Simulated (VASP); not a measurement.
# NaHfO (Pmm2) in VASP: relaxation of cell and atoms with PBE

Aim: the relaxation of cell and atoms of NaHfO with PBE.

Everything below comes from runs of VASP 6.6.1. Logs are shortened: lines on timing, memory, paths and dates and some standing lists are left out, and cuts for length are marked.

### Step 1. The cell of the first run

Symmetry: Pmm2, No. 25, orthorhombic system. Conventional cell: a = 3.167 Å, b = 5.438 Å, c = 6.496 Å, α = 90.00°, β = 90.00°, γ = 90.00°. Na (site symmetry mm2) has 4 O at 3.15 to 3.86 Å and 6 Na at 3.17 to 3.42 Å and 6 Hf at 3.39 to 3.84 Å within 4.1 Å. Within 3.5 Å of Na (site symmetry mm2) lie 4 O at 2.61 Å and 6 Na at 3.17 to 3.42 Å and 4 Hf at 3.44 to 3.47 Å. Within 2.8 Å of Hf (site symmetry mm2) lie 4 O at 2.15 Å. Hf (site symmetry mm2) has 2 O at 2.08 Å within 2.8 Å. O (site symmetry m) has 3 Hf at 2.08 to 2.15 Å and 2 Na at 2.61 Å and 2 O at 2.62 to 2.82 Å within 2.9 Å.

### Step 2. Relaxation of cell and atoms, PBE

INCAR reads:

```
SYSTEM = NaHfO
ALGO = Fast
EDIFF = 1E-7
EDIFFG = -0.01
ENCUT = 600
GGA = PE
IBRION = 2
ISIF = 3
ISMEAR = 0
LASPH = .True.
LCHARG = .False.
LREAL = .False.
LWAVE = .False.
NELM = 100
NSW = 100
PREC = Accurate
SIGMA = 0.1
```

KPOINTS reads:

```
k-points
0
Gamma
  12 8 6
  0 0 0
```

POSCAR reads:

```
NaHfO
1.0
    3.1670510963      0.0000000000      0.0000000000
    0.0000000000      5.4379118906      0.0000000000
    0.0000000000      0.0000000000      6.4956020074
Na Hf O
2 2 2
Direct
    0.5000000000      0.0000000000      0.2831120048
    0.0000000000      0.5000000000      0.4891996070
    0.0000000000      0.0000000000      0.8216330073
    0.5000000000      0.5000000000      0.9595268911
    0.5000000000      0.7592244510      0.7233801723
    0.5000000000      0.2407755490      0.7233801723
```

Potentials or basis: VASP PAW PBE potentials, release 64 (Na_pv, Hf_pv, O).

Run with:

```console
cat potpaw_PBE.64/Na_pv/POTCAR potpaw_PBE.64/Hf_pv/POTCAR potpaw_PBE.64/O/POTCAR > POTCAR
mpirun -np 1 vasp_std > vasp.out
```

OUTCAR:

```text
SYSTEM = NaHfO
   EDIFF = 1E-7
   EDIFFG = -0.01
   ENCUT = 600
   GGA = PE
   IBRION = 2
   ISIF = 3
   ISMEAR = 0
   LASPH = .True.
   LREAL = .False.
   NELM = 100
   NSW = 100
   PREC = Accurate

 ion  position               nearest neighbor table
   1  0.500  0.000  0.283-
   2  0.000  0.500  0.489-
   3  0.000  0.000  0.822-   5 2.15   6 2.15   5 2.15   6 2.15   4 3.27   4 3.27   4 3.27   4 3.27

   4  0.500  0.500  0.960-   5 2.08   6 2.08   3 3.27   3 3.27   3 3.27   3 3.27
   5  0.500  0.759  0.723-   4 2.08   3 2.15   3 2.15
   6  0.500  0.241  0.723-   4 2.08   3 2.15   3 2.15

  LATTYP: Found a simple orthorhombic cell.
 ALAT       =     3.1670510963
 B/A-ratio  =     1.7170268888
 C/A-ratio  =     2.0509937509

  Lattice vectors:

 A1 = (   3.1670510963,   0.0000000000,   0.0000000000)
 A2 = (   0.0000000000,   5.4379118906,   0.0000000000)
 A3 = (   0.0000000000,   0.0000000000,   6.4956020074)

Analysis of symmetry for initial positions (statically):
=====================================================================
 Subroutine PRICEL returns:
 Original cell was already a primitive cell.

 Routine SETGRP: Setting up the symmetry group for a
 simple orthorhombic supercell.

 Subroutine GETGRP returns: Found  4 space group operations
 (whereof  4 operations were pure point group operations)
 out of a pool of  8 trial point group operations.

The static configuration has the point symmetry C_2v.

Analysis of symmetry for dynamics (positions and initial velocities):
=====================================================================
 Subroutine PRICEL returns:
 Original cell was already a primitive cell.

 Routine SETGRP: Setting up the symmetry group for a
 simple orthorhombic supercell.

 Subroutine GETGRP returns: Found  4 space group operations
 (whereof  4 operations were pure point group operations)
 out of a pool of  8 trial point group operations.

The dynamic configuration has the point symmetry C_2v.

 Subroutine INISYM returns: Found  4 space group operations
 (whereof  4 operations are pure point group operations),
 and found     1 'primitive' translations

----------------------------------------------------------------------------------------

                                     Primitive cell

  volume of cell :     111.8682

  direct lattice vectors                    reciprocal lattice vectors
     3.167051096  0.000000000  0.000000000     0.315751142  0.000000000  0.000000000
     0.000000000  5.437911891  0.000000000     0.000000000  0.183894116  0.000000000
     0.000000000  0.000000000  6.495602007     0.000000000  0.000000000  0.153950319

  length of vectors
     3.167051096  5.437911891  6.495602007     0.315751142  0.183894116  0.153950319

  position of ions in fractional coordinates (direct lattice)
     0.500000000  0.000000000  0.283112005
     0.000000000  0.500000000  0.489199607
     0.000000000  0.000000000  0.821633007
     0.500000000  0.500000000  0.959526891
     0.500000000  0.759224451  0.723380172
     0.500000000  0.240775549  0.723380172

  ion indices of the primitive-cell ions
   primitive index   ion index
                 1           1
                 2           2
                 3           3
                 4           4
                 5           5
                 6           6

----------------------------------------------------------------------------------------

 KPOINTS: k-points

Automatic generation of k-mesh.
 Grid dimensions read from file:
 generate k-points for:   12    8    6

 Generating k-lattice:

  Cartesian coordinates                     Fractional coordinates (reciprocal lattice)
     0.026312595  0.000000000  0.000000000     0.083333333  0.000000000  0.000000000
     0.000000000  0.022986764  0.000000000     0.000000000  0.125000000  0.000000000
     0.000000000  0.000000000  0.025658386     0.000000000  0.000000000  0.166666667

  Length of vectors
     0.026312595  0.022986764  0.025658386

  Shift w.r.t. Gamma in fractional coordinates (k-lattice)
     0.000000000  0.000000000  0.000000000

 Subroutine IBZKPT returns following result:
 ===========================================

 Found    140 irreducible k-points:

 Following reciprocal coordinates:
            Coordinates               Weight
  0.000000  0.000000  0.000000      1.000000
  0.083333  0.000000  0.000000      2.000000
  0.166667  0.000000  0.000000      2.000000
  0.250000  0.000000  0.000000      2.000000
  0.333333  0.000000  0.000000      2.000000
  0.416667  0.000000  0.000000      2.000000
[... 16 lines left out ...]
  0.083333  0.375000  0.000000      4.000000
  0.166667  0.375000  0.000000      4.000000
 [... further k-points ...]
   k-points           NKPTS =    140   k-points in BZ     NKDIM =    140   number of bands    NBANDS=     27
   number of dos      NEDOS =    301   number of ions     NIONS =      6
   total plane-waves  NPLWV =  72576
   dimension x,y,z NGX =    28 NGY =   48 NGZ =   54
   dimension x,y,z NGXF=    56 NGYF=   96 NGZF=  108
   ions per type =               2   2   2
   NGX,Y,Z   is equivalent  to a cutoff of  14.70, 14.67, 13.82 a.u.
   NGXF,Y,Z  is equivalent  to a cutoff of  29.40, 29.35, 27.64 a.u.
 SYSTEM =  NaHfO
   PREC   = accura    normal or accurate (medium, high low for compatibility)
   ISTART =      0    job   : 0-new  1-cont  2-samecut
   ICHARG =      2    charge: 1-file 2-atom 10-const
   ISPIN  =      1    spin polarized calculation?
   LNONCOLLINEAR =      F non collinear calculations
   LSORBIT =      F    spin-orbit coupling
   LASPH  =      T    aspherical Exc in radial PAW
   ENCUT  =  600.0 eV  44.10 Ry    6.64 a.u.   6.33 10.86 12.97*2*pi/ulx,y,z
   NELM   =    100;   NELMIN=  2; NELMDL= -5     # of ELM steps
   EDIFF  = 0.1E-06   stopping-criterion for ELM
   LREAL  =      F    real-space projection
   EDIFFG = -.1E-01   stopping-criterion for IOM
   NSW    =    100    number of steps for IOM
   IBRION =      2    ionic relax: 0-MD 1-quasi-New 2-CG
   NFREE  =      1    steps in history (QN), initial steepest desc. (CG)
   ISIF   =      3    stress and relaxation
   ISYM   =      2    0-nonsym 1-usesym 2-fastsym
   POTIM  = 0.5000    time-step for ionic-motion
   TEBEG  =    0.0;   TEEND  =   0.0 temperature during run
   PSTRESS=    0.0 pullay stress
   NELECT =      46.0000    total number of electrons
   NUPDOWN=      -1.0000    fix difference up-down
   EMIN   =  10.00;   EMAX   =-10.00  energy-range for DOS
   EFERMI =   0.00;   METHOD = LEGACY
   ISMEAR =     0;   SIGMA  =   0.10  broadening in eV -4-tet -1-fermi 0-gaus
   EFERMI_NEDOS =   21; number of points for ismear=-14 and -15
   IALGO  =     68    algorithm
   IMIX   =      4    mixing-type and parameters
     AMIX     =   0.40;   BMIX     =  1.00
     AMIX_MAG =   1.60;   BMIX_MAG =  1.00
  volume/ion in A,a.u.               =      18.64       125.82
  Fermi-wavevector in a.u.,A,eV,Ry     =   1.217377  2.300510 20.163939  1.482008
  Thomas-Fermi vector in A             =   2.352700
   LORBIT       =      0    0 simple, 1 ext, 2 COOP (PROOUT), +10 PAW based schemes
   GGA     = PE    functional components
   LHFCALC =     F    Hartree Fock is set to
   AEXX    =    0.0000 exact exchange contribution
   IVDW    =     0    specifies the selected vdW correction
   LEPSILON=     F    determine dielectric tensor
   LRPA    =     F    only Hartree local field effects (RPA)
 conjugate gradient relaxation of ions
 non-spin polarized calculation
 RMM-DIIS sequential band-by-band and
 Gauss-broadening in eV      SIGMA  =   0.10
  energy-cutoff  :      600.00
  volume of cell :      111.87
 maximum number of plane-waves:      3762
 NGX is ok and might be reduce to    28
   NGX = 13   NGY = 21   NGZ = 25

--------------------------------------- Ionic step        1  -------------------------------------------

 number of electron      46.0000003 magnetization

 Free energy of the ion-electron system (eV)
  ---------------------------------------------------
  ext. energy  EPLUGINS =         0.00000000
  ---------------------------------------------------
  free energy    TOTEN  =       -41.08064432 eV

  energy without entropy =      -41.05864428  energy(sigma->0) =      -41.06964430

------------------------ aborting loop because EDIFF is reached ----------------------------------------

  FORCE on cell =-STRESS in cart. coord.  units (eV):
  Direction    XX          YY          ZZ          XY          YZ          ZX
  --------------------------------------------------------------------------------------
  -------------------------------------------------------------------------------------
  Total       -0.7813796     -0.6790601     -0.3675226      0.0000000      0.0000000      0.0000000
  in kB      -11.1909253     -9.7255045     -5.2636612      0.0000000      0.0000000      0.0000000
  external PRESSURE =      -8.7266970 kB  Pullay stress =       0.0000000 kB
[... 101 lines left out ...]
  FREE ENERGIE OF THE ION-ELECTRON SYSTEM (eV)
  ---------------------------------------------------
  free  energy   TOTEN  =       -41.0843726747 eV

  energy  without entropy=      -41.0625896495  energy(sigma->0) =      -41.07348116

[... ionic steps 4 to 10 ...]

--------------------------------------- Ionic step       11  -------------------------------------------

 number of electron      45.9999998 magnetization

------------------------ aborting loop because EDIFF is reached ----------------------------------------

  FORCE on cell =-STRESS in cart. coord.  units (eV):
  Direction    XX          YY          ZZ          XY          YZ          ZX
  --------------------------------------------------------------------------------------
  -------------------------------------------------------------------------------------
  Total       -0.0126885      0.0948608      0.0269450      0.0000000      0.0000000      0.0000000
  in kB       -0.1823523      1.3632867      0.3872382      0.0000000      0.0000000      0.0000000
  external PRESSURE =       0.5227242 kB  Pullay stress =       0.0000000 kB
[... 65 lines left out ...]
  energy  without entropy=      -41.0633196162  energy(sigma->0) =      -41.07408964

--------------------------------------- Ionic step       13  -------------------------------------------

 number of electron      45.9999998 magnetization

 Free energy of the ion-electron system (eV)
  ---------------------------------------------------
  ext. energy  EPLUGINS =         0.00000000
  ---------------------------------------------------
  free energy    TOTEN  =       -41.08488727 eV

  energy without entropy =      -41.06333629  energy(sigma->0) =      -41.07411178

 E-fermi :   3.4849     XC(G=0):  -9.4724

 val. band max:        3.4815617154   @ k =   0.0833   0.2500   0.5000
 cond. band min:       3.4869622896   @ k =   0.0000   0.1250   0.3333
 fundamental gap:      0.0054005742
 Fermi energy:         3.4849154819

 k-point     1 :       0.0000    0.0000    0.0000
  band No.  band energies     occupation
      1     -28.3573      2.00000
      2     -28.0817      2.00000
      3     -27.9708      2.00000
      4     -27.9175      2.00000
      5     -27.6390      2.00000
      6     -27.2865      2.00000
[... 709 lines left out ...]
     26       4.9704      0.00000
     27       5.7764      0.00000

 [... further k-points ...]

------------------------ aborting loop because EDIFF is reached ----------------------------------------

  FORCE on cell =-STRESS in cart. coord.  units (eV):
  Direction    XX          YY          ZZ          XY          YZ          ZX
  --------------------------------------------------------------------------------------
  -------------------------------------------------------------------------------------
  Total       -0.0386049      0.0183663     -0.0094006      0.0000000      0.0000000      0.0000000
  in kB       -0.5545900      0.2638470     -0.1350477      0.0000000      0.0000000      0.0000000
  external PRESSURE =      -0.1419302 kB  Pullay stress =       0.0000000 kB
[... 21 lines left out ...]
  FREE ENERGIE OF THE ION-ELECTRON SYSTEM (eV)
  ---------------------------------------------------
  free  energy   TOTEN  =       -41.0848872721 eV

  energy  without entropy=      -41.0633362887  energy(sigma->0) =      -41.07411178

 reached required accuracy - stopping structural energy minimisation
```

Wall time 1.6 h (1 thread of Oxide Virtual Turin-like, shared host); peak memory 0.58 GiB.

Results:

```
Free energy                           : -41.0849 eV
Relaxed volume                        : 18.59 Å³/atom
Relaxed cell                          : a = 3.157 Å, b = 5.431 Å, c = 6.504 Å, α = 90.00°, β = 90.00°, γ = 90.00°
Space group after relaxing (to 0.1 Å) : Pmm2 (No. 25)
Energy gained by relaxing             : 0.7 meV/atom
Ionic steps                           : 13
Pressure after relaxing               : 0.0 GPa
Largest force after relaxing          : 0.007 eV/Å
Band gap on the k mesh                : zero (bands 23 and 24 overlap by 0.48 eV)
```

Forces on the atoms (eV/Å):
```
Na   0.000  0.000 -0.006
Na   0.000  0.000 -0.004
Hf   0.000  0.000 -0.004
Hf   0.000  0.000  0.003
O    0.000 -0.005  0.006
O    0.000  0.005  0.006
```

The path:
```
step  energy change (eV)  largest force (eV/Å)  pressure (GPa)  volume (Å³)
   1              0.0000                0.2013           -0.87       111.87
   2              0.0001                0.2119            1.06       110.23
   3             -0.0037                0.0385            0.07       111.05
   4             -0.0039                0.0198            0.05       111.13
   5             -0.0040                0.0262            0.04       111.16
   6             -0.0040                0.0293            0.04       111.17
   7             -0.0041                0.0179            0.02       111.28
   8             -0.0041                0.0171           -0.01       111.42
   9             -0.0042                0.0141            0.01       111.44
  10             -0.0042                0.0169            0.02       111.45
  11             -0.0042                0.0228            0.05       111.48
  12             -0.0042                0.0198            0.03       111.47
  13             -0.0042                0.0074           -0.01       111.53
```

Final structure:
```yaml
crystal:
  lattice:
    - [3.15742, 0.00000, 0.00000]
    - [0.00000, 5.43092, 0.00000]
    - [0.00000, 0.00000, 6.50393]
  atoms:
    - { symbol: Na, position: [0.50000, 0.00000, 0.28291] }
    - { symbol: Na, position: [0.00000, 0.50000, 0.48768] }
    - { symbol: Hf, position: [0.00000, 0.00000, 0.82145] }
    - { symbol: Hf, position: [0.50000, 0.50000, 0.95839] }
    - { symbol: O, position: [0.50000, 0.76021, 0.72490] }
    - { symbol: O, position: [0.50000, 0.23979, 0.72490] }
```

Caveat: spin-orbit coupling is left out, which moves the levels of the heavy elements.
